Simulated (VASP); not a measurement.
# Be3CdTe4 (Pm-3m) in VASP: single point with PBE

Aim: the single point of Be3CdTe4 with PBE.

Everything below comes from runs of VASP 6.6.1. Logs are shortened: lines on timing, memory, paths and dates and some standing lists are left out, and cuts for length are marked.

### 1 The cell of the first run

It takes space group Pm-3m (No. 221, cubic). Conventional cell: a = 5.601 Å, b = 5.601 Å, c = 5.601 Å, α = 90.00°, β = 90.00°, γ = 90.00°. Be (site symmetry 4/mmm) has 6 Te at 2.80 Å within 3.7 Å. Cd (site symmetry m-3m) has 6 Te at 2.80 Å within 3.7 Å. Te (site symmetry m-3m) has 6 Be at 2.80 Å within 3.7 Å. Within 3.7 Å of Te (site symmetry 4/mmm) lie 4 Be at 2.80 Å and 2 Cd at 2.80 Å.

The cell was generated, and may not be a known phase.

### 2 Single point, PBE

INCAR

```
  ALGO = Normal
  EDIFF = 1E-6
  ENCUT = 600
  GGA = PE
  GGA_COMPAT = F
  ISIF = 2
  ISMEAR = 0
  LASPH = T
  LCHARG = T
  LELF = T
  LREAL = F
  LVHAR = T
  LWAVE = F
  NBANDS = 31
  NELM = 120
  PREC = Accurate
  SIGMA = 0.2
```

KPOINTS

```
k-points
0
Gamma
  3 3 3
```

POSCAR

```
Be3CdTe4
1.0
    5.6011668214      0.0000000000      0.0000000000
    0.0000000000      5.6011668214      0.0000000000
    0.0000000000      0.0000000000      5.6011668214
Be Cd Te
3 1 4
Direct
    0.0000000000      0.5000000000      0.5000000000
    0.5000000000      0.0000000000      0.5000000000
    0.5000000000      0.5000000000      0.0000000000
    0.0000000000      0.0000000000      0.0000000000
    0.5000000000      0.5000000000      0.5000000000
    0.5000000000      0.0000000000      0.0000000000
    0.0000000000      0.0000000000      0.5000000000
    0.0000000000      0.5000000000      0.0000000000
```

Potentials or basis: VASP PAW PBE potentials, release 64 (Be, Cd, Te).

Command:

```sh
$ cat potpaw_PBE.64/Be/POTCAR potpaw_PBE.64/Cd/POTCAR potpaw_PBE.64/Te/POTCAR > POTCAR
$ mpirun -np 1 vasp_std > vasp.out
```

OUTCAR:

```text
EDIFF = 1E-6
   ENCUT = 600
   GGA = PE
   ISIF = 2
   ISMEAR = 0
   LASPH = T
   LREAL = F
   NELM = 120
   PREC = Accurate

 ion  position               nearest neighbor table
   1  0.000  0.500  0.500-   5 2.80   7 2.80   8 2.80   8 2.80   7 2.80   5 2.80
   2  0.500  0.000  0.500-   5 2.80   6 2.80   7 2.80   6 2.80   5 2.80   7 2.80
   3  0.500  0.500  0.000-   5 2.80   6 2.80   8 2.80   5 2.80   6 2.80   8 2.80
   4  0.000  0.000  0.000-   6 2.80   7 2.80   8 2.80   7 2.80   8 2.80   6 2.80
   5  0.500  0.500  0.500-   1 2.80   2 2.80   3 2.80   3 2.80   2 2.80   1 2.80
   6  0.500  0.000  0.000-   2 2.80   3 2.80   4 2.80   2 2.80   3 2.80   4 2.80
   7  0.000  0.000  0.500-   1 2.80   2 2.80   4 2.80   4 2.80   1 2.80   2 2.80
   8  0.000  0.500  0.000-   1 2.80   3 2.80   4 2.80   1 2.80   4 2.80   3 2.80

  LATTYP: Found a simple cubic cell.
 ALAT       =     5.6011668214

  Lattice vectors:

 A1 = (   5.6011668214,   0.0000000000,   0.0000000000)
 A2 = (   0.0000000000,   5.6011668214,   0.0000000000)
 A3 = (   0.0000000000,   0.0000000000,   5.6011668214)

Analysis of symmetry for initial positions (statically):
=====================================================================
 Subroutine PRICEL returns:
 Original cell was already a primitive cell.

 Routine SETGRP: Setting up the symmetry group for a
 simple cubic supercell.

 Subroutine GETGRP returns: Found 48 space group operations
 (whereof 48 operations were pure point group operations)
 out of a pool of 48 trial point group operations.

The static configuration has the point symmetry O_h .

Analysis of symmetry for dynamics (positions and initial velocities):
=====================================================================
 Subroutine PRICEL returns:
 Original cell was already a primitive cell.

 Routine SETGRP: Setting up the symmetry group for a
 simple cubic supercell.

 Subroutine GETGRP returns: Found 48 space group operations
 (whereof 48 operations were pure point group operations)
 out of a pool of 48 trial point group operations.

The dynamic configuration has the point symmetry O_h .

 Subroutine INISYM returns: Found 48 space group operations
 (whereof 48 operations are pure point group operations),
 and found     1 'primitive' translations

----------------------------------------------------------------------------------------

[... 87 lines left out ...]
   IBRION =     -1    ionic relax: 0-MD 1-quasi-New 2-CG
   NFREE  =      0    steps in history (QN), initial steepest desc. (CG)
   ISIF   =      2    stress and relaxation
   ISYM   =      2    0-nonsym 1-usesym 2-fastsym
   POTIM  = 0.5000    time-step for ionic-motion
   TEBEG  =    0.0;   TEEND  =   0.0 temperature during run
   PSTRESS=    0.0 pullay stress
   NELECT =      42.0000    total number of electrons
   NUPDOWN=      -1.0000    fix difference up-down
   EMIN   =  10.00;   EMAX   =-10.00  energy-range for DOS
   EFERMI =   0.00;   METHOD = LEGACY
   ISMEAR =     0;   SIGMA  =   0.20  broadening in eV -4-tet -1-fermi 0-gaus
   EFERMI_NEDOS =   21; number of points for ismear=-14 and -15
   IALGO  =     38    algorithm
   IMIX   =      4    mixing-type and parameters
     AMIX     =   0.40;   BMIX     =  1.00
     AMIX_MAG =   1.60;   BMIX_MAG =  1.00
  volume/ion in A,a.u.               =      21.97       148.23
  Fermi-wavevector in a.u.,A,eV,Ry     =   1.015967  1.919898 14.043771  1.032188
  Thomas-Fermi vector in A             =   2.149283
   LORBIT       =      0    0 simple, 1 ext, 2 COOP (PROOUT), +10 PAW based schemes
   GGA     = PE    functional components
   LHFCALC =     F    Hartree Fock is set to
   AEXX    =    0.0000 exact exchange contribution
   IVDW    =     0    specifies the selected vdW correction
   LEPSILON=     F    determine dielectric tensor
   LRPA    =     F    only Hartree local field effects (RPA)
 non-spin polarized calculation
 Gauss-broadening in eV      SIGMA  =   0.20
  energy-cutoff  :      600.00
  volume of cell :      175.73
 maximum number of plane-waves:      5888
 NGX is ok and might be reduce to    48
   NGX = 23   NGY = 23   NGZ = 23

 number of electron      42.0000003 magnetization

 Free energy of the ion-electron system (eV)
  ---------------------------------------------------
  ext. energy  EPLUGINS =         0.00000000
  ---------------------------------------------------
  free energy    TOTEN  =       -23.29095791 eV

  energy without entropy =      -23.23285931  energy(sigma->0) =      -23.26190861

 E-fermi :   6.1267     XC(G=0):  -9.8197

 val. band max:        5.9400515867   @ k =   0.3333   0.0000   0.0000
 cond. band min:       6.1981180076   @ k =   0.3333   0.3333   0.0000
 fundamental gap:      0.2580664209
 Fermi energy:         6.1266587265

 k-point     1 :       0.0000    0.0000    0.0000
  band No.  band energies     occupation
      1      -6.7327      2.00000
      2      -5.1604      2.00000
      3      -5.1604      2.00000
      4      -4.4703      2.00000
      5      -2.7611      2.00000
      6      -2.7611      2.00000
[... 125 lines left out ...]
     30      10.2671      0.00000
     31      10.6367      0.00000

------------------------ aborting loop because EDIFF is reached ----------------------------------------

  FORCE on cell =-STRESS in cart. coord.  units (eV):
  Direction    XX          YY          ZZ          XY          YZ          ZX
  --------------------------------------------------------------------------------------
  -------------------------------------------------------------------------------------
  Total        0.6369586      0.6369586      0.6369586     -0.0000000      0.0000000     -0.0000000
  in kB        5.8074607      5.8074607      5.8074607     -0.0000000      0.0000000     -0.0000000
  external PRESSURE =       5.8074607 kB  Pullay stress =       0.0000000 kB

 VOLUME and BASIS-vectors are now :
 -----------------------------------------------------------------------------
  energy-cutoff  :      600.00
  volume of cell :      175.73
      direct lattice vectors                 reciprocal lattice vectors
     5.601166821  0.000000000  0.000000000     0.178534229  0.000000000  0.000000000
     0.000000000  5.601166821  0.000000000     0.000000000  0.178534229  0.000000000
     0.000000000  0.000000000  5.601166821     0.000000000  0.000000000  0.178534229

 POSITION                                       TOTAL-FORCE (eV/Angst)
 -----------------------------------------------------------------------------------
      0.00000      2.80058      2.80058         0.000000      0.000000      0.000000
      2.80058      0.00000      2.80058         0.000000      0.000000      0.000000
      2.80058      2.80058      0.00000         0.000000      0.000000      0.000000
      0.00000      0.00000      0.00000         0.000000      0.000000      0.000000
      2.80058      2.80058      2.80058         0.000000      0.000000      0.000000
      2.80058      0.00000      0.00000         0.000000      0.000000      0.000000
      0.00000      0.00000      2.80058         0.000000      0.000000      0.000000
      0.00000      2.80058      0.00000         0.000000      0.000000      0.000000
 -----------------------------------------------------------------------------------
    total drift:                               -0.000000      0.000000      0.000000

  FREE ENERGIE OF THE ION-ELECTRON SYSTEM (eV)
  ---------------------------------------------------
  free  energy   TOTEN  =       -23.2909579075 eV

  energy  without entropy=      -23.2328593070  energy(sigma->0) =      -23.26190861
```

It took 48 s on 1 thread of Intel Xeon (Emerald Rapids), shared host; peak memory 0.32 GiB.

Results:

```yaml
Free_energy: -23.2910 eV
Pressure: 0.6 GPa
Band_gap_on_the_k_mesh: zero (bands 21 and 22 overlap by 0.56 eV)
```

Caveat: the k points lie up to 0.37 Å⁻¹ apart, too coarse for converged energies and pressures of a metal; semilocal functionals underestimate gaps, and a narrow one can read as zero; spin-orbit coupling is left out, which moves the levels of the heavy elements.

The gap in the log of VASP goes by the Fermi energy; the results here count the filled bands.